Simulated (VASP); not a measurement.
# Ni3Se4 (C2/m) in VASP: single point with LDA

Aim: the single point of Ni3Se4 with LDA.

Program: VASP 6.6.1. These are calculated values, not measurements. Logs are shortened: lines on timing, memory, paths and dates and some standing lists are left out, and cuts for length are marked.

**1. The cell of the first run**

Symmetry: C2/m, No. 12, monoclinic system. Conventional cell: a = 11.556 Å, b = 3.605 Å, c = 6.069 Å, α = 90.00°, β = 120.84°, γ = 90.00°. Within 3.2 Å of Ni (site symmetry 2/m) lie 6 Se at 2.39 to 2.43 Å and 2 Ni at 2.59 Å. Within 3.1 Å of Ni (site symmetry m) lie 6 Se at 2.34 to 2.45 Å and 1 Ni at 2.59 Å. Se (site symmetry m) has 4 Ni at 2.34 to 2.40 Å and 12 Se at 3.01 to 3.61 Å within 3.7 Å. Se (site symmetry m) has 5 Ni at 2.40 to 2.45 Å and 6 Se at 3.11 to 3.29 Å within 3.3 Å.

**2. Single point, LDA**

Input file INCAR:

```
ALGO     = Normal         # electronic algorithm
EDIFF    = 1E-6           # SCF threshold, eV
ENCUT    = 520            # plane-wave cutoff, eV
GGA      = CA             # functional
ISIF     = 2              # what is computed and relaxed
ISMEAR   = 0              # smearing method
LASPH    = True           # aspherical terms in the spheres
LCHARG   = True           # write CHGCAR
LELF     = True           # ELF
LREAL    = False          # projectors in reciprocal space
LVHAR    = True         
LWAVE    = False          # write WAVECAR
NBANDS   = 36             # bands
NELM     = 100            # most SCF steps
PREC     = Accurate       # precision mode
SIGMA    = 0.1            # smearing width, eV
```

Input file KPOINTS:

```
k-points
0
Gamma
  10 10 8
```

Input file POSCAR:

```
Ni3Se4
1.0
    5.8530457518     -1.8025346451     -0.1037617079
    5.8530457518      1.8025346451     -0.1037617079
   -3.1293155483      0.0000000000      5.1996711192
Ni Se
3 4
Direct
    0.0000000000      0.0000000000      0.0000000000
    0.7397013886      0.7397013886      0.7574307989
    0.2602986114      0.2602986114      0.2425692011
    0.8823928848      0.8823928848      0.2228890167
    0.1176071152      0.1176071152      0.7771109833
    0.3655343305      0.3655343305      0.7066304883
    0.6344656695      0.6344656695      0.2933695117
```

Potentials or basis: VASP PAW LDA potentials, release 64 (Ni, Se).

Command:

```console
$ cat potpaw_LDA.64/Ni/POTCAR potpaw_LDA.64/Se/POTCAR > POTCAR
$ mpirun -np 1 vasp_std > vasp.out
```

OUTCAR:

```text
EDIFF = 1E-6
   ENCUT = 520
   GGA = CA
   ISIF = 2
   ISMEAR = 0
   LASPH = True
   LREAL = False
   NELM = 100
   PREC = Accurate

 ion  position               nearest neighbor table
   1  0.000  0.000  0.000-   4 2.39   5 2.39   7 2.43   7 2.43   6 2.43   6 2.43   2 2.59   3 2.59

   2  0.740  0.740  0.757-   5 2.34   5 2.34   4 2.40   7 2.40   6 2.45   6 2.45   1 2.59
   3  0.260  0.260  0.243-   4 2.34   4 2.34   5 2.40   6 2.40   7 2.45   7 2.45   1 2.59
   4  0.882  0.882  0.223-   3 2.34   3 2.34   1 2.39   2 2.40
   5  0.118  0.118  0.777-   2 2.34   2 2.34   1 2.39   3 2.40
   6  0.366  0.366  0.707-   3 2.40   1 2.43   1 2.43   2 2.45   2 2.45
   7  0.634  0.634  0.293-   2 2.40   1 2.43   1 2.43   3 2.45   3 2.45

  Warning from LATTYP: Got some problem with cell dimensions!
  Tried to take original basis but could not verify dimensions!
  LATTYP: Found a base centered monoclinic cell.
 ALAT       =    11.5562968030
 B/A-ratio  =     0.3119571392
 C/A-ratio  =     0.5251428164
 COS(beta)  =    -0.5125677437

  Lattice vectors:

 A1 = (  -2.7237302035,   1.8025346451,  -5.0959094113)
 A2 = (  -2.7237302035,  -1.8025346451,  -5.0959094113)
 A3 = (  -3.1293155483,   0.0000000000,   5.1996711192)

Analysis of symmetry for initial positions (statically):
=====================================================================
 Subroutine PRICEL returns:
 Original cell was already a primitive cell.

 Routine SETGRP: Setting up the symmetry group for a
 base centered monoclinic supercell.

 Subroutine GETGRP returns: Found  4 space group operations
 (whereof  4 operations were pure point group operations)
 out of a pool of  4 trial point group operations.

The static configuration has the point symmetry C_2h.

Analysis of symmetry for dynamics (positions and initial velocities):
=====================================================================
 Subroutine PRICEL returns:
 Original cell was already a primitive cell.

 Routine SETGRP: Setting up the symmetry group for a
 base centered monoclinic supercell.

 Subroutine GETGRP returns: Found  4 space group operations
 (whereof  4 operations were pure point group operations)
 out of a pool of  4 trial point group operations.

The dynamic configuration has the point symmetry C_2h.

 Subroutine INISYM returns: Found  4 space group operations
 (whereof  4 operations are pure point group operations),
 and found     1 'primitive' translations

[... 102 lines left out ...]
   ENCUT  =  520.0 eV  38.22 Ry    6.18 a.u.  11.39 11.39 11.28*2*pi/ulx,y,z
   NELM   =    100;   NELMIN=  2; NELMDL= -5     # of ELM steps
   EDIFF  = 0.1E-05   stopping-criterion for ELM
   LREAL  =      F    real-space projection
   EDIFFG = 0.1E-04   stopping-criterion for IOM
   NSW    =      0    number of steps for IOM
   IBRION =     -1    ionic relax: 0-MD 1-quasi-New 2-CG
   NFREE  =      0    steps in history (QN), initial steepest desc. (CG)
   ISIF   =      2    stress and relaxation
   ISYM   =      2    0-nonsym 1-usesym 2-fastsym
   POTIM  = 0.5000    time-step for ionic-motion
   TEBEG  =    0.0;   TEEND  =   0.0 temperature during run
   PSTRESS=    0.0 pullay stress
   NELECT =      54.0000    total number of electrons
   NUPDOWN=      -1.0000    fix difference up-down
   EMIN   =  10.00;   EMAX   =-10.00  energy-range for DOS
   EFERMI =   0.00;   METHOD = LEGACY
   ISMEAR =     0;   SIGMA  =   0.10  broadening in eV -4-tet -1-fermi 0-gaus
   EFERMI_NEDOS =   21; number of points for ismear=-14 and -15
   IALGO  =     38    algorithm
   IMIX   =      4    mixing-type and parameters
     AMIX     =   0.40;   BMIX     =  1.00
     AMIX_MAG =   1.60;   BMIX_MAG =  1.00
  volume/ion in A,a.u.               =      15.51       104.64
  Fermi-wavevector in a.u.,A,eV,Ry     =   1.297185  2.451323 22.894356  1.682688
  Thomas-Fermi vector in A             =   2.428593
   LORBIT       =      0    0 simple, 1 ext, 2 COOP (PROOUT), +10 PAW based schemes
   GGA     = CA    functional components
   LHFCALC =     F    Hartree Fock is set to
   AEXX    =    0.0000 exact exchange contribution
   IVDW    =     0    specifies the selected vdW correction
   LEPSILON=     F    determine dielectric tensor
   LRPA    =     F    only Hartree local field effects (RPA)
 non-spin polarized calculation
 Gauss-broadening in eV      SIGMA  =   0.10
  energy-cutoff  :      520.00
  volume of cell :      108.55
 maximum number of plane-waves:      2945
 NGX is ok and might be reduce to    48
   NGX = 23   NGY = 23   NGZ = 23

 number of electron      53.9999998 magnetization

 Free energy of the ion-electron system (eV)
  ---------------------------------------------------
  ext. energy  EPLUGINS =         0.00000000
  ---------------------------------------------------
  free energy    TOTEN  =       -38.88645097 eV

  energy without entropy =      -38.86910875  energy(sigma->0) =      -38.87777986

 E-fermi :   7.5018     XC(G=0): -11.6754

 val. band max:        7.5015727833   @ k =   0.1000   0.1000  -0.0000
 cond. band min:       7.5097830439   @ k =   0.4000   0.4000   0.2500
 fundamental gap:      0.0082102607
 Fermi energy:         7.5018391898

 k-point     1 :       0.0000    0.0000    0.0000
  band No.  band energies     occupation
      1      -8.6139      2.00000
      2      -6.2008      2.00000
      3      -6.1033      2.00000
      4      -5.5251      2.00000
      5      -0.1121      2.00000
      6       0.1144      2.00000
[... 925 lines left out ...]
     35      13.5521      0.00000
     36      13.6983      0.00000

 [... further k-points ...]
[... 5 lines left out ...]
  --------------------------------------------------------------------------------------
  -------------------------------------------------------------------------------------
  Total        0.2210556      0.2342328      0.2162661      0.0000000      0.0000000     -0.0305865
  in kB        3.2628646      3.4573654      3.1921705      0.0000000      0.0000000     -0.4514691
  external PRESSURE =       3.3041335 kB  Pullay stress =       0.0000000 kB

 VOLUME and BASIS-vectors are now :
 -----------------------------------------------------------------------------
  energy-cutoff  :      520.00
  volume of cell :      108.55
      direct lattice vectors                 reciprocal lattice vectors
     5.853045752 -1.802534645 -0.103761708     0.086346854 -0.277387179  0.051966086
     5.853045752  1.802534645 -0.103761708     0.086346854  0.277387179  0.051966086
    -3.129315548  0.000000000  5.199671119     0.003446178  0.000000000  0.194393868

 POSITION                                       TOTAL-FORCE (eV/Angst)
 -----------------------------------------------------------------------------------
      0.00000      0.00000      0.00000        -0.000000      0.000000      0.000000
      6.28877      0.00000      3.78489        -0.002010     -0.000000     -0.011798
      2.28800      0.00000      1.20726         0.002010     -0.000000      0.011798
      9.63188      0.00000      0.97583         0.011274     -0.000000      0.028564
     -1.05511      0.00000      4.01632        -0.011274     -0.000000     -0.028564
      2.06771      0.00000      3.59839         0.010812     -0.000000     -0.005298
      6.50907      0.00000      1.39376        -0.010812     -0.000000      0.005298
 -----------------------------------------------------------------------------------
    total drift:                                0.000000      0.000000     -0.000000

  FREE ENERGIE OF THE ION-ELECTRON SYSTEM (eV)
  ---------------------------------------------------
  free  energy   TOTEN  =       -38.8864509707 eV

  energy  without entropy=      -38.8691087490  energy(sigma->0) =      -38.87777986
```

Run time: 19 min. Hardware: 1 thread of Intel Xeon Platinum 8559C (Emerald Rapids), shared host; peak memory 0.78 GiB.

What came out:

- Free energy: -38.8865 eV
- Pressure: 0.3 GPa
- Largest force: 0.031 eV/Å
- Band gap on the k mesh: zero (bands 27 and 28 overlap by 1.08 eV)

Forces in eV/Å, atoms in the order of the input:
```
Ni   0.000  0.000  0.000
Ni  -0.002  0.000 -0.012
Ni   0.002  0.000  0.012
Se   0.011  0.000  0.029
Se  -0.011  0.000 -0.029
Se   0.011  0.000 -0.005
Se  -0.011  0.000  0.005
```

Caveat: the run has no spin polarisation. Spin polarisation is off, so any magnetic state and its effect on volume and gap are missing.
